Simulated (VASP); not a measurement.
# TiO2 (P4_2/mnm) in VASP: further runs, part 2 of 2

VASP 6.6.1. The steps go on from the part before.

## Step 3: Relaxation of cell and atoms, LDA, target pressure 7 GPa, at which the enthalpy is minimised

Input file INCAR:

```
SYSTEM = TiO2
  PREC = Accurate
  ENCUT = 600
  EDIFF = 1E-6
  ISMEAR = 0
  SIGMA = 0.01
  LREAL = .FALSE.
  LASPH = .TRUE.
  NELM = 100
  ALGO = Normal
  ISIF = 3
  LWAVE = .FALSE.
  LCHARG = .FALSE.
  IBRION = 2
  NSW = 100
  EDIFFG = -0.002
  PSTRESS = 70.0
```

Input file KPOINTS:

```
regular mesh
0
G
  6 6 8
  0 0 0
```

Input file POSCAR:

```
TiO2
1.0
    4.5481613860      0.0000000000      0.0000000000
    0.0000000000      4.5481613860      0.0000000000
    0.0000000000      0.0000000000      2.9171283508
Ti O
2 4
Direct
    0.0000000000      0.0000000000      0.0000000000
    0.5000000000      0.5000000000      0.5000000000
    0.3039661003      0.3039661003      0.0000000000
    0.1960338997      0.8039661003      0.5000000000
    0.6960338997      0.6960338997      0.0000000000
    0.8039661003      0.1960338997      0.5000000000
```

Potentials or basis: VASP PAW LDA potentials, release 64 (Ti_sv, O).

Launch:

```sh
cat potpaw_LDA.64/Ti_sv/POTCAR potpaw_LDA.64/O/POTCAR > POTCAR
mpirun -np 1 vasp_std > vasp.out
```

OUTCAR:

```text
SYSTEM = TiO2
   PREC = Accurate
   ENCUT = 600
   EDIFF = 1E-6
   ISMEAR = 0
   LREAL = .FALSE.
   LASPH = .TRUE.
   NELM = 100
   ISIF = 3
   IBRION = 2
   NSW = 100
   EDIFFG = -0.002
   PSTRESS = 70.0

 ion  position               nearest neighbor table
   1  0.000  0.000  0.000-   4 1.93   6 1.93   4 1.93   6 1.93   5 1.96   3 1.96
   2  0.500  0.500  0.500-   3 1.93   5 1.93   3 1.93   5 1.93   4 1.96   6 1.96
   3  0.304  0.304  0.000-   2 1.93   2 1.93   1 1.96
   4  0.196  0.804  0.500-   1 1.93   1 1.93   2 1.96
   5  0.696  0.696  0.000-   2 1.93   2 1.93   1 1.96
   6  0.804  0.196  0.500-   1 1.93   1 1.93   2 1.96

  LATTYP: Found a simple tetragonal cell.
 ALAT       =     4.5481613860
 C/A-ratio  =     0.6413862885

  Lattice vectors:

 A1 = (   4.5481613860,   0.0000000000,   0.0000000000)
 A2 = (   0.0000000000,   4.5481613860,   0.0000000000)
 A3 = (   0.0000000000,   0.0000000000,   2.9171283508)

[... 396 lines left out ...]

 number of electron      47.9999990 magnetization

 Free energy of the ion-electron system (eV)
  ---------------------------------------------------
  ext. energy  EPLUGINS =         0.00000000
  ---------------------------------------------------
  free energy    TOTEN  =       -58.75320506 eV

  energy without entropy =      -58.75320506  energy(sigma->0) =      -58.75320506

 E-fermi :   5.3680     XC(G=0): -12.3018

 val. band max:        5.2115667753   @ k =   0.0000   0.0000   0.0000
 cond. band min:       7.0506946064   @ k =   0.0000   0.0000   0.0000
 fundamental gap:      1.8391278311
 Fermi energy:         5.3680168634

 k-point     1 :       0.0000    0.0000    0.0000
  band No.  band energies     occupation
      1     -50.8318      2.00000
      2     -50.8064      2.00000
      3     -27.6062      2.00000
      4     -27.6062      2.00000
      5     -27.3907      2.00000
      6     -27.3907      2.00000
[... 733 lines left out ...]
     27       8.5338      0.00000
     28       8.5338      0.00000

 [... further k-points ...]
[... 5 lines left out ...]
  --------------------------------------------------------------------------------------
  -------------------------------------------------------------------------------------
  Total        2.5818056      2.5818056      2.5679351      0.0000000      0.0000000      0.0000000
  in kB       70.1882346     70.1882346     69.8111563      0.0000000      0.0000000      0.0000000
  external PRESSURE =       0.0625418 kB  Pullay stress =      70.0000000 kB
[... 25 lines left out ...]
  energy  without entropy=      -58.7532050592  energy(sigma->0) =      -58.75320506

  enthalpy is  TOTEN    =       -56.1783235214 eV   P V=        2.5748815379

 reached required accuracy - stopping structural energy minimisation
```

CONTCAR:

```text
TiO2
   1.00000000000000
     4.5035212972074943   -0.0000000000000000    0.0000000000000000
    -0.0000000000000000    4.5035212972074943    0.0000000000000000
     0.0000000000000000    0.0000000000000000    2.9057975547627626
  Ti              O
     2     4
Direct
     0.0000000000000000    0.0000000000000000    0.0000000000000000
     0.5000000000000000    0.5000000000000000    0.5000000000000000
     0.3030689241890785    0.3030689241890785    0.0000000000000000
     0.1969310758109215    0.8030689241890784    0.5000000000000000
     0.6969310758109216    0.6969310758109216    0.0000000000000000
     0.8030689241890784    0.1969310758109215    0.5000000000000000

  0.00000000E+00  0.00000000E+00  0.00000000E+00
  0.00000000E+00  0.00000000E+00  0.00000000E+00
  0.00000000E+00  0.00000000E+00  0.00000000E+00
  0.00000000E+00  0.00000000E+00  0.00000000E+00
  0.00000000E+00  0.00000000E+00  0.00000000E+00
  0.00000000E+00  0.00000000E+00  0.00000000E+00
```

Wall time 14 min (1 thread of Intel Xeon 8259CL, shared host); peak memory 0.22 GiB.

What came out:

```yaml
Free_energy: -58.7532 eV
Relaxed_volume: 9.82 Å³/atom
Relaxed_cell: a = 4.504 Å, b = 4.504 Å, c = 2.906 Å, α = 90.00°, β = 90.00°, γ = 90.00°
Space_group_after_relaxing_to_0.1_Å: P4_2/mnm (No. 136)
Energy_change_on_relaxing_the_run_minimises_the_enthalpy: +5.6 meV/atom
Ionic_steps: 17
Pressure_after_relaxing: 7.0 GPa
Band_gap_on_the_k_mesh: 1.84 eV
```

Step by step:
| step | energy change (eV) | largest force (eV/Å) | pressure (GPa) | volume (Å³) |
| --- | --- | --- | --- | --- |
| 1 | 0.0000 | 0.0357 | 0.96 | 60.34 |
| 2 | 0.1764 | 0.2830 | 17.36 | 57.09 |
| 3 | 0.0319 | 0.1320 | 7.01 | 59.03 |
| 4 | 0.0331 | 0.1341 | 7.10 | 59.01 |
| 5 | 0.0349 | 0.0128 | 7.08 | 58.91 |
| 6 | 0.0348 | 0.0094 | 7.10 | 58.91 |
| 7 | 0.0347 | 0.0064 | 7.12 | 58.91 |
| 8 | 0.0323 | 0.0040 | 6.85 | 58.97 |
| 9 | 0.0332 | 0.0051 | 6.91 | 58.95 |
| 10 | 0.0334 | 0.0051 | 6.98 | 58.94 |
| 11 | 0.0333 | 0.0050 | 6.98 | 58.94 |
| 12 | 0.0332 | 0.0046 | 6.96 | 58.95 |
| 13 | 0.0332 | 0.0038 | 6.95 | 58.95 |
| 14 | 0.0337 | 0.0001 | 6.98 | 58.94 |
| 15 | 0.0339 | 0.0026 | 7.03 | 58.93 |
| 16 | 0.0338 | 0.0009 | 7.02 | 58.93 |
| 17 | 0.0337 | 0.0001 | 7.01 | 58.93 |

Final structure:
```
Ti O
1.0
     4.50352    0.00000    0.00000
     0.00000    4.50352    0.00000
     0.00000    0.00000    2.90580
Ti O
2 4
Cartesian
  0.0000 0.0000 0.0000
  2.2518 2.2518 1.4529
  1.3649 1.3649 0.0000
  0.8869 3.6166 1.4529
  3.1386 3.1386 0.0000
  3.6166 0.8869 1.4529
```

Caveat: the cell is relaxed towards a set pressure, so the run minimises the enthalpy, not the energy. Zero-point motion and thermal expansion aren't in these numbers.

## Step 4: Relaxation of cell and atoms, LDA, target pressure 10 GPa, at which the enthalpy is minimised

Input file INCAR:

```
SYSTEM = TiO2
PREC = Accurate
ENCUT = 600
EDIFF = 1E-6
ISMEAR = 0
SIGMA = 0.01
LREAL = .FALSE.
LASPH = .TRUE.
NELM = 80
ALGO = Normal
ISIF = 3
LWAVE = .FALSE.
LCHARG = .FALSE.
IBRION = 2
NSW = 100
EDIFFG = -0.002
PSTRESS = 100.0
```

Input file KPOINTS:

```
Automatic mesh
0
G
  6 6 8
  0 0 0
```

POSCAR is that of step 3.

Launch:

```sh
cat potpaw_LDA.64/Ti_sv/POTCAR potpaw_LDA.64/O/POTCAR > POTCAR
mpirun -np 1 vasp_std > vasp.out
```

Run time: 16 min. Hardware: 1 thread of Intel Xeon 8259CL, shared host; peak memory 0.22 GiB.

The run converged. Its results:

| Property | Result |
| --- | --- |
| Free energy | -58.7200 eV |
| Relaxed volume | 9.72 Å³/atom |
| Relaxed cell | a = 4.484 Å, b = 4.484 Å, c = 2.899 Å, α = 90.00°, β = 90.00°, γ = 90.00° |
| Space group after relaxing (to 0.1 Å) | P4_2/mnm (No. 136) |
| Energy change on relaxing (the run minimises the enthalpy) | +11.2 meV/atom |
| Ionic steps | 18 |
| Pressure after relaxing | 10.0 GPa |
| Band gap on the k mesh | 1.85 eV |

The path:
```
step  energy change (eV)  largest force (eV/Å)  pressure (GPa)  volume (Å³)
   1              0.0000                0.0357            0.96        60.34
   2              0.3932                0.4433           27.13        55.52
   3              0.0624                0.1852            9.94        58.46
   4              0.0647                0.1885           10.06        58.42
   5              0.0689                0.0270           10.08        58.28
   6              0.0683                0.0133           10.13        58.29
   7              0.0682                0.0101           10.11        58.29
   8              0.0650                0.0035            9.85        58.34
   9              0.0658                0.0053            9.90        58.33
  10              0.0675                0.0043           10.03        58.30
  11              0.0673                0.0029           10.03        58.30
  12              0.0671                0.0014           10.06        58.30
  13              0.0665                0.0015            9.98        58.31
  14              0.0669                0.0010           10.03        58.31
  15              0.0670                0.0017           10.00        58.31
  16              0.0670                0.0025           10.01        58.31
  17              0.0671                0.0033           10.02        58.30
  18              0.0669                0.0008           10.01        58.31
```

Final structure:
```xyz
6
Lattice="4.4844 0.0000 0.0000 0.0000 4.4844 0.0000 0.0000 0.0000 2.8994" Properties=species:S:1:pos:R:3 pbc="T T T"
Ti    4.4844    0.0000    2.8994
Ti    2.2422    2.2422    1.4497
O     1.3579    1.3579    2.8994
O     0.8843    3.6001    1.4497
O     3.1265    3.1265    0.0000
O     3.6001    0.8843    1.4497
```

Levels at points of the mesh, in eV from the valence-band top:
| k point | band 22 | band 23 | band 24 | band 25 | band 26 | band 27 |
| --- | --- | --- | --- | --- | --- | --- |
| (0.00, 0.00, 0.00) | -0.50 | -0.50 | 0.00 | 1.85 | 2.14 | 2.43 |
| (0.50, 0.00, 0.00) | -1.82 | -0.83 | -0.83 | 2.61 | 2.61 | 3.23 |
| (0.50, 0.50, 0.00) | -1.39 | -1.15 | -1.15 | 1.90 | 1.90 | 2.61 |
| (0.00, 0.00, 0.50) | -2.79 | -1.51 | -1.51 | 3.18 | 3.18 | 3.36 |
| (0.50, 0.00, 0.50) | -2.24 | -1.18 | -1.18 | 1.90 | 1.90 | 3.39 |
| (0.50, 0.50, 0.50) | -1.51 | -0.69 | -0.69 | 2.71 | 2.71 | 3.33 |

Caveat: the cell is relaxed towards a set pressure, so the run minimises the enthalpy, not the energy.

## Step 5: Overview

| cell | gap on the mesh (eV) | pressure (GPa) |
| --- | --- | --- |
| relaxed to 4 GPa | 1.83 | 4.0 |
| relaxed to 7 GPa | 1.84 | 7.0 |
| relaxed to 10 GPa | 1.85 | 10.0 |

Alike in all rows: task relaxation of cell and atoms; level LDA; potentials or basis VASP PAW LDA potentials, release 64 (Ti_sv, O); no spin polarisation; k mesh 6 × 6 × 8; cutoff (eV) 600; smearing gaussian 0.01 eV.

Caveats: the cell is relaxed towards a set pressure, so the run minimises the enthalpy, not the energy.

Absolute energies hang on the potentials; compare differences alone.
